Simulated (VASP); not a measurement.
Write the native input for VASP 6.6.1 that does the following.

- Task: single point
- Functional: PBE
- Dispersion: D3(BJ)
- Potentials or basis: VASP PAW PBE potentials, release 64 (Mo_sv, S)
- Cutoff: 520 eV
- k mesh: 12 × 12 × 4
- Occupations: gaussian, width 0.02 eV
- Spin: no spin polarisation
- Dipole correction: no
- Further INCAR settings: ALGO = Normal; EDIFF = 1e-06; NBANDS = 35

The structure of MoS2 lies in POSCAR:

```
MoS2
1.0
    3.1807787854      0.0000000000      0.0000000000
   -1.5903893927      2.7546352319      0.0000000000
    0.0000000000      0.0000000000     12.0499599489
Mo S
2 4
Direct
    0.6666666667      0.3333333333      0.2499596371
    0.3333333333      0.6666666667      0.7500403629
    0.3333333333      0.6666666667      0.3790286377
    0.6666666667      0.3333333333      0.8791086689
    0.3333333333      0.6666666667      0.1208913311
    0.6666666667      0.3333333333      0.6209713623
```

This cell differs from its parent crystal: biaxial strain in the a-b plane: +1.0 %, then relaxed in part.

These files were run (other wordings do the same):

INCAR

```
PREC = Accurate
ENCUT = 520
EDIFF = 1E-6
ISMEAR = 0
SIGMA = 0.02
LREAL = F
LASPH = T
NELM = 60
ALGO = Normal
ISIF = 2
LWAVE = F
LCHARG = F
GGA = PE
IVDW = 12
NBANDS = 35
```

KPOINTS

```
regular mesh
0
Gamma
  12 12 4
```

Potentials or basis: VASP PAW PBE potentials, release 64 (Mo_sv, S).

Command:

```console
$ cat potpaw_PBE.64/Mo_sv/POTCAR potpaw_PBE.64/S/POTCAR > POTCAR
$ mpirun -np 1 vasp_std > vasp.out
```

It gave:

The pressure is -2.0 GPa and the largest force is 0.012 eV/Å. The band gap on the k mesh is 0.78 eV (least direct gap 1.60 eV) and the dispersion energy per atom is -0.430 eV.

Caveat: the cell differs from its parent crystal (biaxial strain in the a-b plane: +1.0 %, then relaxed in part).

Wall time 88 s on 1 thread of Intel(R) Xeon(R) 6975P-C (Granite Rapids) (shared host), peak memory 0.35 GiB.
